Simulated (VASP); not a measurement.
The system is TePtSe3.

```
Te Pt Se
1.0
     3.61206    2.08542    2.87175
    -3.61206    2.08542    2.87175
     0.00000   -4.17084    2.87175
Te Pt Se
1 1 3
Direct
  0.50000 0.50000 0.50000
  0.00000 0.00000 0.00000
  0.07803 0.50000 0.92197
  0.92197 0.07803 0.50000
  0.50000 0.92197 0.07803
```

The cell was generated, and may not be a known phase.

- Program: VASP 6.6.1
- Task: relaxation of cell and atoms
- Functional: PBE
- Potentials or basis: VASP PAW PBE potentials, release 64 (Te, Pt, Se)
- Cutoff: 600 eV
- k mesh: 6 × 6 × 6
- Occupations: gaussian, width 0.1 eV
- Spin: no spin polarisation

At the start: pressure -3.2 GPa; volume 25.96 Å³/atom.

**Question.** How do energy, volume and symmetry change on relaxing?

**Answer.** Over 17 steps the energy falls by 81.1 meV/atom and the volume is 25.20 Å³/atom (-2.9 %); space group R32 (No. 155, to 0.1 Å) before and after.

Step by step:
| step | energy change (eV) | largest force (eV/Å) | pressure (GPa) | volume (Å³) |
| --- | --- | --- | --- | --- |
| 1 | 0.0000 | 0.2991 | -3.20 | 129.79 |
| 2 | -0.1244 | 0.2260 | 2.26 | 120.25 |
| 3 | -0.1287 | 0.2400 | 1.31 | 121.62 |
| 4 | -0.2036 | 0.2218 | 1.06 | 122.26 |
| 5 | -0.3409 | 0.0087 | 1.02 | 123.59 |
| 6 | 0.0991 | 1.4515 | 4.82 | 123.69 |
| 7 | -0.3590 | 0.0726 | 1.11 | 123.78 |
| 8 | -0.3526 | 0.4676 | 1.87 | 124.04 |
| 9 | -0.3709 | 0.2018 | 1.34 | 123.93 |
| 10 | -0.3683 | 0.3427 | 1.60 | 124.01 |
| 11 | -0.3175 | 0.0852 | -3.22 | 133.72 |
| 12 | -0.3864 | 0.2506 | -0.24 | 127.21 |
| 13 | -0.3995 | 0.1230 | -0.17 | 126.63 |
| 14 | -0.4040 | 0.0024 | -0.07 | 126.04 |
| 15 | -0.4051 | 0.0144 | 0.24 | 125.56 |
| 16 | -0.4051 | 0.0144 | 0.24 | 125.56 |
| 17 | -0.4057 | 0.0088 | 0.03 | 125.98 |

Final structure:
```
CELL_PARAMETERS angstrom
3.26731 1.88638 3.40664
-3.26731 1.88638 3.40664
0.00000 -3.77277 3.40664
ATOMIC_POSITIONS crystal
Te 0.50000 0.50000 0.50000
Pt 0.00000 0.00000 0.00000
Se 0.08460 0.50000 0.91540
Se 0.91540 0.08460 0.50000
Se 0.50000 0.91540 0.08460
```

Cost: the PBE cell relaxation behind this (5 atoms in its input) took 8.2 min on one MPI rank of AMD EPYC 9R45 (Zen 5). Launch command: `mpirun -np 1 vasp_std > vasp.out`. The host was shared, so the time is rough.
